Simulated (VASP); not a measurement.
A run of VASP 6.6.1:

The input POSCAR:

```
PbS
1.0
    3.6536590000      0.0000000000      0.0000000000
    0.0000000000      3.6536590000      0.0000000000
    0.0000000000      0.0000000000      3.6536590000
Pb S
1 1
Direct
    0.0000000000      0.0000000000      0.0000000000
    0.5000000000      0.5000000000      0.5000000000
```

INCAR.step1

```
PREC = Accurate ; ENCUT = 520
EDIFF = 1E-5 ; ISMEAR = -1
SIGMA = 0.05 ; LREAL = F
LASPH = T ; NELM = 80
ALGO = Normal ; ISIF = 2
LWAVE = T ; GGA = PE
NBANDS = 17
```

Contents of INCAR.step2:

```
PREC = Accurate ; ENCUT = 520
EDIFF = 1E-6 ; ISMEAR = -1
SIGMA = 0.05 ; LREAL = F
LASPH = T ; NELM = 80
ALGO = Normal ; ISIF = 2
LWAVE = F ; LCHARG = T
GGA = PE ; LHFCALC = T
AEXX = 0.25 ; HFSCREEN = 0.2
PRECFOCK = Normal ; LELF = T
LVHAR = T ; ISTART = 1
NBANDS = 17
```

The input KPOINTS:

```
Automatic mesh
0
Gamma
  4 4 4
```

Potentials or basis: VASP PAW PBE potentials, release 64 (Pb_d, S).

Command:

```console
$ cat potpaw_PBE.64/Pb_d/POTCAR potpaw_PBE.64/S/POTCAR > POTCAR
$ cp INCAR.step1 INCAR
$ mpirun -np 1 vasp_std > vasp.out
$ cp INCAR.step2 INCAR
$ mpirun -np 1 vasp_std > vasp.out
```

Hardware: 1 thread of Intel(R) Xeon(R) Platinum 8488C (Sapphire Rapids), on a shared host.

Q: How long does it take, and how much memory?

A: Run time: 6.2 min on 1 thread of Intel(R) Xeon(R) Platinum 8488C (Sapphire Rapids) (shared host), peak memory 0.28 GiB. Counts: k points 10.
